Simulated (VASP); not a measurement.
# SnH2 (Cmcm) in VASP: single point with PBE

Aim: the single point of SnH2 with PBE.

Everything below comes from runs of VASP 6.6.1. Logs are shortened: lines on timing, memory, paths and dates and some standing lists are left out, and cuts for length are marked.

### 1 The cell of the first run

It takes space group Cmcm (No. 63, orthorhombic). Conventional cell: a = 3.215 Å, b = 15.971 Å, c = 3.331 Å, α = 90.00°, β = 90.00°, γ = 90.00°. Within 2.7 Å of Sn (site symmetry m2m) lie 6 H at 2.01 to 2.37 Å. H (site symmetry m2m) has 4 Sn at 2.37 Å and 2 H at 2.39 Å within 3.1 Å. H (site symmetry m2m) has 2 Sn at 2.01 Å and 2 H at 2.39 Å within 2.7 Å.

### 2 Single point, PBE

Input file INCAR:

```
SYSTEM = SnH2
  ALGO = Normal
  EDIFF = 1E-6
  ENCUT = 500
  GGA = PE
  GGA_COMPAT = .FALSE.
  ISIF = 2
  ISMEAR = 0
  LASPH = .TRUE.
  LCHARG = .TRUE.
  LELF = .TRUE.
  LREAL = .FALSE.
  LVHAR = .TRUE.
  LWAVE = .FALSE.
  NBANDS = 25
  NELM = 120
  PREC = Accurate
  SIGMA = 0.15
```

Input file KPOINTS:

```
k-points
0
G
  3 3 3
  0 0 0
```

Input file POSCAR:

```
SnH2
1.0
    1.6076078652     -7.9853169661      0.0000000000
    1.6076078652      7.9853169661      0.0000000000
    0.0000000000      0.0000000000      3.3314138299
Sn H
2 4
Direct
    0.3777038338      0.6222961662      0.7500000000
    0.6222961662      0.3777038338      0.2500000000
    0.0903840733      0.9096159267      0.7500000000
    0.9096159267      0.0903840733      0.2500000000
    0.8024061967      0.1975938033      0.7500000000
    0.1975938033      0.8024061967      0.2500000000
```

Potentials or basis: VASP PAW PBE potentials, release 64 (Sn_d, H).

Started as:

```sh
cat potpaw_PBE.64/Sn_d/POTCAR potpaw_PBE.64/H/POTCAR > POTCAR
mpirun -np 1 vasp_std > vasp.out
```

OUTCAR:

```text
SYSTEM = SnH2
   EDIFF = 1E-6
   ENCUT = 500
   GGA = PE
   ISIF = 2
   ISMEAR = 0
   LASPH = .TRUE.
   LREAL = .FALSE.
   NELM = 120
   PREC = Accurate

 ion  position               nearest neighbor table
   1  0.378  0.622  0.750-   5 2.01   5 2.01
   2  0.622  0.378  0.250-   6 2.01   6 2.01
   3  0.090  0.910  0.750-
   4  0.910  0.090  0.250-
   5  0.802  0.198  0.750-   1 2.01   1 2.01
   6  0.198  0.802  0.250-   2 2.01   2 2.01

  LATTYP: Found a base centered orthorhombic cell.
 ALAT       =     3.2152157304
 B/A-ratio  =     4.9672044651
 C/A-ratio  =     1.0361400631

  Lattice vectors:

 A1 = (   1.6076078652,  -7.9853169661,   0.0000000000)
 A2 = (   1.6076078652,   7.9853169661,   0.0000000000)
 A3 = (   0.0000000000,   0.0000000000,   3.3314138299)

Analysis of symmetry for initial positions (statically):
=====================================================================
 Subroutine PRICEL returns:
 Original cell was already a primitive cell.

 Routine SETGRP: Setting up the symmetry group for a
 base centered orthorhombic supercell.

 Subroutine GETGRP returns: Found  8 space group operations
 (whereof  4 operations were pure point group operations)
 out of a pool of  8 trial point group operations.

The static configuration has the point symmetry C_2h.
 The point group associated with its full space group is D_2h.

Analysis of symmetry for dynamics (positions and initial velocities):
=====================================================================
 Subroutine PRICEL returns:
 Original cell was already a primitive cell.

 Routine SETGRP: Setting up the symmetry group for a
 base centered orthorhombic supercell.

 Subroutine GETGRP returns: Found  8 space group operations
 (whereof  4 operations were pure point group operations)
 out of a pool of  8 trial point group operations.

The dynamic configuration has the point symmetry C_2h.
 The point group associated with its full space group is D_2h.

 Subroutine INISYM returns: Found  8 space group operations
 (whereof  4 operations are pure point group operations),
 and found     1 'primitive' translations

----------------------------------------------------------------------------------------

                                     Primitive cell

  volume of cell :      85.5324

  direct lattice vectors                    reciprocal lattice vectors
     1.607607865 -7.985316966  0.000000000     0.311021121 -0.062614922  0.000000000
     1.607607865  7.985316966  0.000000000     0.311021121  0.062614922  0.000000000
     0.000000000  0.000000000  3.331413830     0.000000000  0.000000000  0.300172855

  length of vectors
     8.145531910  8.145531910  3.331413830     0.317261353  0.317261353  0.300172855

  position of ions in fractional coordinates (direct lattice)
     0.377703834  0.622296166  0.750000000
     0.622296166  0.377703834  0.250000000
     0.090384073  0.909615927  0.750000000
     0.909615927  0.090384073  0.250000000
     0.802406197  0.197593803  0.750000000
     0.197593803  0.802406197  0.250000000

  ion indices of the primitive-cell ions
   primitive index   ion index
                 1           1
                 2           2
                 3           3
                 4           4
                 5           5
                 6           6

----------------------------------------------------------------------------------------

 KPOINTS: k-points

Automatic generation of k-mesh.
 Grid dimensions read from file:
 generate k-points for:    3    3    3

 Generating k-lattice:

  Cartesian coordinates                     Fractional coordinates (reciprocal lattice)
     0.103673707 -0.020871641  0.000000000     0.333333333 -0.000000000  0.000000000
     0.103673707  0.020871641  0.000000000    -0.000000000  0.333333333  0.000000000
     0.000000000  0.000000000  0.100057618     0.000000000  0.000000000  0.333333333

  Length of vectors
     0.105753784  0.105753784  0.100057618

  Shift w.r.t. Gamma in fractional coordinates (k-lattice)
     0.000000000  0.000000000  0.000000000

 Subroutine IBZKPT returns following result:
 ===========================================

 Found      8 irreducible k-points:

 Following reciprocal coordinates:
            Coordinates               Weight
  0.000000  0.000000  0.000000      1.000000
  0.333333  0.000000  0.000000      4.000000
  0.333333  0.333333  0.000000      2.000000
 -0.333333  0.333333  0.000000      2.000000
  0.000000  0.000000  0.333333      2.000000
  0.333333  0.000000  0.333333      8.000000
  0.333333  0.333333  0.333333      4.000000
 -0.333333  0.333333  0.333333      4.000000
   k-points           NKPTS =      8   k-points in BZ     NKDIM =      8   number of bands    NBANDS=     25
   number of dos      NEDOS =    301   number of ions     NIONS =      6
   total plane-waves  NPLWV =  86400
   dimension x,y,z NGX =    60 NGY =   60 NGZ =   24
   dimension x,y,z NGXF=   120 NGYF=  120 NGZF=   48
   ions per type =               2   4
   NGX,Y,Z   is equivalent  to a cutoff of  12.25, 12.25, 11.98 a.u.
   NGXF,Y,Z  is equivalent  to a cutoff of  24.49, 24.49, 23.95 a.u.
 SYSTEM =  SnH2
   PREC   = accura    normal or accurate (medium, high low for compatibility)
   ISTART =      0    job   : 0-new  1-cont  2-samecut
   ICHARG =      2    charge: 1-file 2-atom 10-const
   ISPIN  =      1    spin polarized calculation?
   LNONCOLLINEAR =      F non collinear calculations
   LSORBIT =      F    spin-orbit coupling
   LASPH  =      T    aspherical Exc in radial PAW
   ENCUT  =  500.0 eV  36.75 Ry    6.06 a.u.  14.85 14.85  6.07*2*pi/ulx,y,z
   NELM   =    120;   NELMIN=  2; NELMDL= -5     # of ELM steps
   EDIFF  = 0.1E-05   stopping-criterion for ELM
   LREAL  =      F    real-space projection
   EDIFFG = 0.1E-04   stopping-criterion for IOM
   NSW    =      0    number of steps for IOM
   IBRION =     -1    ionic relax: 0-MD 1-quasi-New 2-CG
   NFREE  =      0    steps in history (QN), initial steepest desc. (CG)
   ISIF   =      2    stress and relaxation
   ISYM   =      2    0-nonsym 1-usesym 2-fastsym
   POTIM  = 0.5000    time-step for ionic-motion
   TEBEG  =    0.0;   TEEND  =   0.0 temperature during run
   PSTRESS=    0.0 pullay stress
   NELECT =      32.0000    total number of electrons
   NUPDOWN=      -1.0000    fix difference up-down
   EMIN   =  10.00;   EMAX   =-10.00  energy-range for DOS
   EFERMI =   0.00;   METHOD = LEGACY
   ISMEAR =     0;   SIGMA  =   0.15  broadening in eV -4-tet -1-fermi 0-gaus
   EFERMI_NEDOS =   21; number of points for ismear=-14 and -15
   IALGO  =     38    algorithm
   IMIX   =      4    mixing-type and parameters
     AMIX     =   0.40;   BMIX     =  1.00
     AMIX_MAG =   1.60;   BMIX_MAG =  1.00
  volume/ion in A,a.u.               =      14.26        96.20
  Fermi-wavevector in a.u.,A,eV,Ry     =   1.179636  2.229188 18.933053  1.391540
  Thomas-Fermi vector in A             =   2.315943
   LORBIT       =      0    0 simple, 1 ext, 2 COOP (PROOUT), +10 PAW based schemes
   GGA     = PE    functional components
   LHFCALC =     F    Hartree Fock is set to
   AEXX    =    0.0000 exact exchange contribution
   IVDW    =     0    specifies the selected vdW correction
   LEPSILON=     F    determine dielectric tensor
   LRPA    =     F    only Hartree local field effects (RPA)
 non-spin polarized calculation
 Gauss-broadening in eV      SIGMA  =   0.15
  energy-cutoff  :      500.00
  volume of cell :       85.53
 maximum number of plane-waves:      2186
   NGX = 29   NGY = 29   NGZ = 13

 number of electron      31.9999989 magnetization

 Free energy of the ion-electron system (eV)
  ---------------------------------------------------
  ext. energy  EPLUGINS =         0.00000000
  ---------------------------------------------------
  free energy    TOTEN  =       -18.44058757 eV

  energy without entropy =      -18.40459031  energy(sigma->0) =      -18.42258894

 E-fermi :   4.1616     XC(G=0):  -9.0683

 val. band max:        4.1395425223   @ k =   0.3333   0.0000   0.3333
 cond. band min:       4.2065995187   @ k =   0.3333   0.3333   0.3333
 fundamental gap:      0.0670569964
 Fermi energy:         4.1615603680

 k-point     1 :       0.0000    0.0000    0.0000
  band No.  band energies     occupation
      1     -17.2012      2.00000
      2     -17.2003      2.00000
      3     -17.1027      2.00000
      4     -17.0959      2.00000
      5     -17.0365      2.00000
      6     -17.0316      2.00000
[... 17 lines left out ...]
     24      14.4080      0.00000
     25      15.0277      0.00000

 k-point     2 :       0.3333    0.0000    0.0000
  band No.  band energies     occupation
      1     -17.1454      2.00000
      2     -17.1445      2.00000
      3     -17.0565      2.00000
      4     -17.0535      2.00000
      5     -17.0305      2.00000
      6     -17.0267      2.00000
[... 17 lines left out ...]
     24      13.9125      0.00000
     25      15.1271      0.00000

 k-point     3 :       0.3333    0.3333    0.0000
  band No.  band energies     occupation
      1     -17.1453      2.00000
      2     -17.1446      2.00000
      3     -17.0574      2.00000
      4     -17.0526      2.00000
      5     -17.0299      2.00000
      6     -17.0273      2.00000
[... 17 lines left out ...]
     24      13.9616      0.00000
     25      14.4743      0.00000

 k-point     4 :      -0.3333    0.3333    0.0000
  band No.  band energies     occupation
      1     -17.2010      2.00000
      2     -17.2005      2.00000
      3     -17.1016      2.00000
      4     -17.0970      2.00000
      5     -17.0355      2.00000
      6     -17.0325      2.00000
[... 17 lines left out ...]
     24      13.6950      0.00000
     25      14.3436      0.00000

 k-point     5 :       0.0000    0.0000    0.3333
  band No.  band energies     occupation
      1     -17.1315      2.00000
      2     -17.1308      2.00000
      3     -17.0763      2.00000
      4     -17.0739      2.00000
      5     -17.0440      2.00000
      6     -17.0414      2.00000
[... 17 lines left out ...]
     24      12.5379      0.00000
     25      13.4145      0.00000

 k-point     6 :       0.3333    0.0000    0.3333
  band No.  band energies     occupation
      1     -17.0689      2.00000
      2     -17.0672      2.00000
      3     -17.0580      2.00000
      4     -17.0573      2.00000
      5     -17.0513      2.00000
      6     -17.0506      2.00000
[... 17 lines left out ...]
     24      11.8261      0.00000
     25      12.1721      0.00000

 k-point     7 :       0.3333    0.3333    0.3333
  band No.  band energies     occupation
      1     -17.0692      2.00000
      2     -17.0671      2.00000
      3     -17.0582      2.00000
      4     -17.0570      2.00000
      5     -17.0513      2.00000
      6     -17.0505      2.00000
[... 17 lines left out ...]
     24      10.8374      0.00000
     25      14.2396      0.00000

 k-point     8 :      -0.3333    0.3333    0.3333
  band No.  band energies     occupation
      1     -17.1318      2.00000
      2     -17.1304      2.00000
      3     -17.0765      2.00000
      4     -17.0746      2.00000
      5     -17.0429      2.00000
      6     -17.0414      2.00000
[... 17 lines left out ...]
     24      12.7418      0.00000
     25      13.3204      0.00000

------------------------ aborting loop because EDIFF is reached ----------------------------------------

  FORCE on cell =-STRESS in cart. coord.  units (eV):
  Direction    XX          YY          ZZ          XY          YZ          ZX
  --------------------------------------------------------------------------------------
  -------------------------------------------------------------------------------------
  Total       -0.0554349     -0.0506333     -0.0521870      0.0000000      0.0000000      0.0000000
  in kB       -1.0383956     -0.9484526     -0.9775577      0.0000000      0.0000000      0.0000000
  external PRESSURE =      -0.9881353 kB  Pullay stress =       0.0000000 kB

 VOLUME and BASIS-vectors are now :
 -----------------------------------------------------------------------------
  energy-cutoff  :      500.00
  volume of cell :       85.53
      direct lattice vectors                 reciprocal lattice vectors
     1.607607865 -7.985316966  0.000000000     0.311021121 -0.062614922  0.000000000
     1.607607865  7.985316966  0.000000000     0.311021121  0.062614922  0.000000000
     0.000000000  0.000000000  3.331413830     0.000000000  0.000000000  0.300172855

 POSITION                                       TOTAL-FORCE (eV/Angst)
 -----------------------------------------------------------------------------------
      1.60761      1.95315      2.49856         0.000000      0.013025      0.000000
      1.60761     -1.95315      0.83285         0.000000     -0.013025     -0.000000
      1.60761      6.54183      2.49856         0.000000      0.007838     -0.000000
      1.60761     -6.54183      0.83285         0.000000     -0.007838     -0.000000
      1.60761     -4.82962      2.49856         0.000000      0.002476     -0.000000
      1.60761      4.82962      0.83285         0.000000     -0.002476     -0.000000
 -----------------------------------------------------------------------------------
    total drift:                                0.000000      0.000000     -0.000000

  FREE ENERGIE OF THE ION-ELECTRON SYSTEM (eV)
  ---------------------------------------------------
  free  energy   TOTEN  =       -18.4405875677 eV

  energy  without entropy=      -18.4045903054  energy(sigma->0) =      -18.42258894
```

It took 61 s on 1 thread of Intel Xeon 8259CL, shared host; peak memory 0.26 GiB.

Results:

```
Free energy            : -18.4406 eV
Pressure               : -0.1 GPa
Largest force          : 0.013 eV/Å
Band gap on the k mesh : zero (band 16 reaches 7.24 eV, above the bottom of band 17 at 4.14 eV)
```

Forces on the atoms (eV/Å):
```
Sn   0.000  0.013  0.000
Sn   0.000 -0.013  0.000
H    0.000  0.008  0.000
H    0.000 -0.008  0.000
H    0.000  0.002  0.000
H    0.000 -0.002  0.000
```

Caveat: the k points lie up to 0.66 Å⁻¹ apart; spin-orbit coupling is left out, which moves the levels of the heavy elements.
